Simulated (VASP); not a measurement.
# Ca in VASP: notebook

Ca is run at these levels: pbe exchange, lda correlation, PBE; tasks: single point, relaxation of cell and atoms.

Everything below comes from runs of VASP 6.6.1. Logs are shortened: lines on timing, memory, paths and dates and some standing lists are left out, and cuts for length are marked.

## 1. The cell of the first run

The structure is cubic, space group Fm-3m (No. 225). Conventional cell: a = 5.588 Å, b = 5.588 Å, c = 5.588 Å, α = 90.00°, β = 90.00°, γ = 90.00°. Within 5.2 Å of Ca (site symmetry m-3m) lie 12 Ca at 3.95 Å.

## 2. Single point, pbe exchange, lda correlation, non-collinear spin, typed start

The input, INCAR:

```
ALGO = Normal
EDIFF = 1E-6
ENCUT = 500
GGA = LIBXC
GGA_COMPAT = F
ISIF = 2
ISMEAR = -1
ISYM = -1
KPAR = 1
LASPH = T
LCHARG = F
LIBXC1 = GGA_X_PBE
LIBXC2 = LDA_C_PW
LNONCOLLINEAR = T
LORBIT = 11
LREAL = F
LWAVE = F
MAGMOM = 0.289 0.289 0.289
NBANDS = 21
NELM = 200
PREC = Accurate
SIGMA = 0.01
```

The input, KPOINTS:

```
explicit points
216
Reciprocal
  0.08333333   0.08333333   0.08333333 1
  0.08333333   0.08333333   0.25000000 1
  0.08333333   0.08333333   0.41666667 1
  0.08333333   0.08333333   0.58333333 1
  0.08333333   0.08333333   0.75000000 1
  0.08333333   0.08333333   0.91666667 1
[... 208 lines left out ...]
  0.91666667   0.91666667   0.75000000 1
  0.91666667   0.91666667   0.91666667 1
```

The input, POSCAR:

```
Ca
1.0
    0.0000000000      2.7942000000      2.7942000000
    2.7942000000      0.0000000000      2.7942000000
    2.7942000000      2.7942000000      0.0000000000
Ca
1
Direct
    0.0000000000      0.0000000000      0.0000000000
```

Potentials or basis: VASP PAW PBE potentials, release 64 (Ca_sv).

Run with:

```console
> cat potpaw_PBE.64/Ca_sv/POTCAR > POTCAR
> mpirun -np 4 vasp_ncl > vasp.out
```

OUTCAR:

```text
EDIFF = 1E-6
   ENCUT = 500
   GGA = LIBXC
   ISIF = 2
   ISMEAR = -1
   ISYM = -1
   LASPH = T
   LNONCOLLINEAR = T
   LORBIT = 11
   LREAL = F
   NELM = 200
   PREC = Accurate

 ion  position               nearest neighbor table
   1  0.000  0.000  0.000-

IMPORTANT INFORMATION: All symmetrisations will be switched off!
NOSYMM: (Re-)initialisation of all symmetry stuff for point group C_1.

----------------------------------------------------------------------------------------

                                     Primitive cell

  volume of cell :      43.6317

  direct lattice vectors                    reciprocal lattice vectors
     0.000000000  2.794200000  2.794200000    -0.178942094  0.178942094  0.178942094
     2.794200000  0.000000000  2.794200000     0.178942094 -0.178942094  0.178942094
     2.794200000  2.794200000  0.000000000     0.178942094  0.178942094 -0.178942094

  length of vectors
     3.951595536  3.951595536  3.951595536     0.309936799  0.309936799  0.309936799

  position of ions in fractional coordinates (direct lattice)
     0.000000000  0.000000000  0.000000000

  ion indices of the primitive-cell ions
   primitive index   ion index
                 1           1

----------------------------------------------------------------------------------------

 KPOINTS: explicit points

Read explicit list of k-points.

 Found    216 k-points:

 Following reciprocal coordinates:
            Coordinates               Weight
  0.083333  0.083333  0.083333      0.004630
  0.083333  0.083333  0.250000      0.004630
  0.083333  0.083333  0.416667      0.004630
  0.083333  0.083333  0.583333      0.004630
  0.083333  0.083333  0.750000      0.004630
  0.083333  0.083333  0.916667      0.004630
[... 16 lines left out ...]
  0.083333  0.583333  0.750000      0.004630
  0.083333  0.583333  0.916667      0.004630
 [... further k-points ...]
   k-points           NKPTS =    216   k-points in BZ     NKDIM =    216   number of bands    NBANDS=     24
   number of dos      NEDOS =    301   number of ions     NIONS =      1
   total plane-waves  NPLWV =  27000
   dimension x,y,z NGX =    30 NGY =   30 NGZ =   30
   dimension x,y,z NGXF=    60 NGYF=   60 NGZF=   60
   ions per type =               1
   NGX,Y,Z   is equivalent  to a cutoff of  12.62, 12.62, 12.62 a.u.
   NGXF,Y,Z  is equivalent  to a cutoff of  25.24, 25.24, 25.24 a.u.
 SYSTEM =  unknown system
   PREC   = accura    normal or accurate (medium, high low for compatibility)
   ISTART =      0    job   : 0-new  1-cont  2-samecut
   ICHARG =      2    charge: 1-file 2-atom 10-const
   ISPIN  =      1    spin polarized calculation?
   LNONCOLLINEAR =      T non collinear calculations
   LSORBIT =      F    spin-orbit coupling
   LASPH  =      T    aspherical Exc in radial PAW
   ENCUT  =  500.0 eV  36.75 Ry    6.06 a.u.   7.20  7.20  7.20*2*pi/ulx,y,z
   NELM   =    200;   NELMIN=  2; NELMDL= -5     # of ELM steps
   EDIFF  = 0.1E-05   stopping-criterion for ELM
   LREAL  =      F    real-space projection
   EDIFFG = 0.1E-04   stopping-criterion for IOM
   NSW    =      0    number of steps for IOM
   IBRION =     -1    ionic relax: 0-MD 1-quasi-New 2-CG
   NFREE  =      0    steps in history (QN), initial steepest desc. (CG)
   ISIF   =      2    stress and relaxation
   ISYM   =     -1    0-nonsym 1-usesym 2-fastsym
   POTIM  = 0.5000    time-step for ionic-motion
   TEBEG  =    0.0;   TEEND  =   0.0 temperature during run
   PSTRESS=    0.0 pullay stress
   NELECT =      10.0000    total number of electrons
   NUPDOWN=      -1.0000    fix difference up-down
   EMIN   =  10.00;   EMAX   =-10.00  energy-range for DOS
   EFERMI =   0.00;   METHOD = LEGACY
   ISMEAR =    -1;   SIGMA  =   0.01  broadening in eV -4-tet -1-fermi 0-gaus
   EFERMI_NEDOS =   21; number of points for ismear=-14 and -15
   IALGO  =     38    algorithm
   IMIX   =      4    mixing-type and parameters
     AMIX     =   0.40;   BMIX     =  1.00
     AMIX_MAG =   1.60;   BMIX_MAG =  1.00
  volume/ion in A,a.u.               =      43.63       294.44
  Fermi-wavevector in a.u.,A,eV,Ry     =   1.001861  1.893242 13.656506  1.003725
  Thomas-Fermi vector in A             =   2.134310
   LORBIT       =     11    0 simple, 1 ext, 2 COOP (PROOUT), +10 PAW based schemes
   GGA     = LIBXC    functional components
   LHFCALC =     F    Hartree Fock is set to
   AEXX    =    0.0000 exact exchange contribution
   IVDW    =     0    specifies the selected vdW correction
   LEPSILON=     F    determine dielectric tensor
   LRPA    =     F    only Hartree local field effects (RPA)
  energy-cutoff  :      500.00
  volume of cell :       43.63
 maximum number of plane-waves:      2246
   NGX = 15   NGY = 15   NGZ = 15

 number of electron      10.0000000 magnetization       0.2890000      0.2890000      0.2890000

 number of electron       9.9999997 magnetization       0.0976752      0.0977361      0.0976939

 Free energy of the ion-electron system (eV)
  ---------------------------------------------------
  ext. energy  EPLUGINS =         0.00000000
  ---------------------------------------------------
  free energy    TOTEN  =        -1.24330154 eV

  energy without entropy =       -1.24273643  energy(sigma->0) =       -1.24301899

 E-fermi :   1.8422     XC(G=0):  -7.5895

 val. band max:        1.8405552967   @ k =   0.0833   0.2500   0.5833
 cond. band min:       1.8774683658   @ k =   0.2500   0.5833   0.5833
 fundamental gap:      0.0369130691
 Fermi energy:         1.8422390387

 k-point     1 :       0.0833    0.0833    0.0833
  band No.  band energies     occupation
      1     -40.5083      1.00000
      2     -40.4763      1.00000
      3     -21.4660      1.00000
      4     -21.4582      1.00000
      5     -21.4582      1.00000
      6     -21.4375      1.00000
[... 14 lines left out ...]
     21      11.0422      0.00000
     22      11.0854      0.00000

 k-point     2 :       0.0833    0.0833    0.2500
  band No.  band energies     occupation
      1     -40.5048      1.00000
      2     -40.4728      1.00000
      3     -21.4990      1.00000
      4     -21.4698      1.00000
      5     -21.4694      1.00000
      6     -21.4614      1.00000
[... 14 lines left out ...]
     21       9.7818      0.00000
     22       9.9697      0.00000

 k-point     3 :       0.0833    0.0833    0.4167
  band No.  band energies     occupation
      1     -40.4993      1.00000
      2     -40.4674      1.00000
      3     -21.5533      1.00000
      4     -21.5236      1.00000
      5     -21.4787      1.00000
      6     -21.4701      1.00000
[... 14 lines left out ...]
     21       7.3920      0.00000
     22       7.4799      0.00000

 k-point     4 :       0.0833    0.0833    0.5833
  band No.  band energies     occupation
      1     -40.4974      1.00000
      2     -40.4655      1.00000
      3     -21.5724      1.00000
      4     -21.5424      1.00000
      5     -21.4793      1.00000
      6     -21.4755      1.00000
[... 14 lines left out ...]
     21       6.5952      0.00000
     22       6.6338      0.00000

 k-point     5 :       0.0833    0.0833    0.7500
  band No.  band energies     occupation
      1     -40.5010      1.00000
      2     -40.4690      1.00000
      3     -21.5368      1.00000
      4     -21.5070      1.00000
      5     -21.4723      1.00000
      6     -21.4713      1.00000
[... 14 lines left out ...]
     21       8.0769      0.00000
     22       8.1981      0.00000

 k-point     6 :       0.0833    0.0833    0.9167
  band No.  band energies     occupation
      1     -40.5064      1.00000
      2     -40.4744      1.00000
      3     -21.4812      1.00000
      4     -21.4637      1.00000
      5     -21.4630      1.00000
      6     -21.4518      1.00000
[... 14 lines left out ...]
     21      10.7306      0.00000
     22      10.9097      0.00000

 k-point     7 :       0.0833    0.2500    0.0833
  band No.  band energies     occupation
      1     -40.5048      1.00000
      2     -40.4728      1.00000
      3     -21.4990      1.00000
      4     -21.4698      1.00000
      5     -21.4694      1.00000
      6     -21.4614      1.00000
[... 324 lines left out ...]
      6     -21.4844      1.00000
[... 14 lines left out ...]
     21       6.3992      0.00000
     22       6.4450      0.00000

 k-point    21 :       0.0833    0.5833    0.4167
  band No.  band energies     occupation
      1     -40.4942      1.00000
      2     -40.4623      1.00000
      3     -21.5575      1.00000
      4     -21.5282      1.00000
      5     -21.5128      1.00000
      6     -21.4984      1.00000
[... 14 lines left out ...]
     21       6.6367      0.00000
     22       6.7294      0.00000

 k-point    22 :       0.0833    0.5833    0.5833
  band No.  band energies     occupation
      1     -40.4942      1.00000
      2     -40.4623      1.00000
      3     -21.5652      1.00000
      4     -21.5358      1.00000
      5     -21.5040      1.00000
      6     -21.4990      1.00000
[... 14 lines left out ...]
     21       7.1270      0.00000
     22       7.2275      0.00000

 k-point    23 :       0.0833    0.5833    0.7500
  band No.  band energies     occupation
      1     -40.4958      1.00000
      2     -40.4639      1.00000
      3     -21.5517      1.00000
      4     -21.5222      1.00000
      5     -21.5041      1.00000
      6     -21.4918      1.00000
[... 14 lines left out ...]
     21       7.2947      0.00000
     22       7.3936      0.00000

 k-point    24 :       0.0833    0.5833    0.9167
  band No.  band energies     occupation
      1     -40.4974      1.00000
      2     -40.4655      1.00000
      3     -21.5617      1.00000
      4     -21.5319      1.00000
      5     -21.4881      1.00000
      6     -21.4772      1.00000
[... 14 lines left out ...]
     21       6.8397      0.00000
     22       6.9008      0.00000

 [... further k-points ...]

 [bands above 22 left out]

------------------------ aborting loop because EDIFF is reached ----------------------------------------

  FORCE on cell =-STRESS in cart. coord.  units (eV):
  Direction    XX          YY          ZZ          XY          YZ          ZX
  --------------------------------------------------------------------------------------
  -------------------------------------------------------------------------------------
  Total       -0.0053796     -0.0053812     -0.0053786      0.0043234      0.0043234      0.0043234
  in kB       -0.1975428     -0.1975989     -0.1975043      0.1587565      0.1587586      0.1587588
  external PRESSURE =      -0.1975487 kB  Pullay stress =       0.0000000 kB

 VOLUME and BASIS-vectors are now :
 -----------------------------------------------------------------------------
  energy-cutoff  :      500.00
  volume of cell :       43.63
      direct lattice vectors                 reciprocal lattice vectors
     0.000000000  2.794200000  2.794200000    -0.178942094  0.178942094  0.178942094
     2.794200000  0.000000000  2.794200000     0.178942094 -0.178942094  0.178942094
     2.794200000  2.794200000  0.000000000     0.178942094  0.178942094 -0.178942094

 POSITION                                       TOTAL-FORCE (eV/Angst)
 -----------------------------------------------------------------------------------
      0.00000      0.00000      0.00000        -0.000000      0.000000      0.000000
 -----------------------------------------------------------------------------------
    total drift:                               -0.000000      0.000000      0.000000

  FREE ENERGIE OF THE ION-ELECTRON SYSTEM (eV)
  ---------------------------------------------------
  free  energy   TOTEN  =        -1.2433015430 eV

  energy  without entropy=       -1.2427364318  energy(sigma->0) =       -1.24301899

 total charge

# of ion       s       p       d       tot
------------------------------------------
    1        2.087   5.825   0.177   8.090

 magnetization (x)

# of ion       s       p       d       tot
------------------------------------------
    1       -0.000   0.005   0.014   0.019

 magnetization (y)

# of ion       s       p       d       tot
------------------------------------------
    1       -0.000   0.005   0.014   0.019

 magnetization (z)

# of ion       s       p       d       tot
------------------------------------------
    1       -0.000   0.005   0.014   0.019
```

It took 95 s on 4 MPI ranks of Intel Xeon 6975P-C (Granite Rapids), shared host; peak memory 0.23 GiB.

What came out:

```
Free energy                                           : -1.2433 eV
Pressure                                              : 0.0 GPa
Band gap on the k mesh                                : zero (bands 10 and 11 overlap by 0.25 eV)
Net moment                                            : 0.17 μB per cell
Valence electrons inside the program's atomic spheres : Ca 8.09
```

Levels at points of the mesh, in eV from the Fermi level:
| k point | band 7 | band 8 | band 9 | band 10 | band 11 | band 12 | band 13 | band 14 |
| --- | --- | --- | --- | --- | --- | --- | --- | --- |
| (0.08, 0.08, 0.08) | -23.27 | -23.27 | -3.85 | -3.69 | 1.98 | 2.02 | 2.14 | 2.14 |

Moments on the atoms (μB; x, y, z):
```
Ca  0.02 0.02 0.02
```

Caveat: a moment this small can come from the mesh or the smearing; the PAW data sets were made with another functional, which shifts forces and pressure a little.

[end of part 1 of 2]

The gap in the log of VASP goes by the Fermi energy; the results here count the filled bands.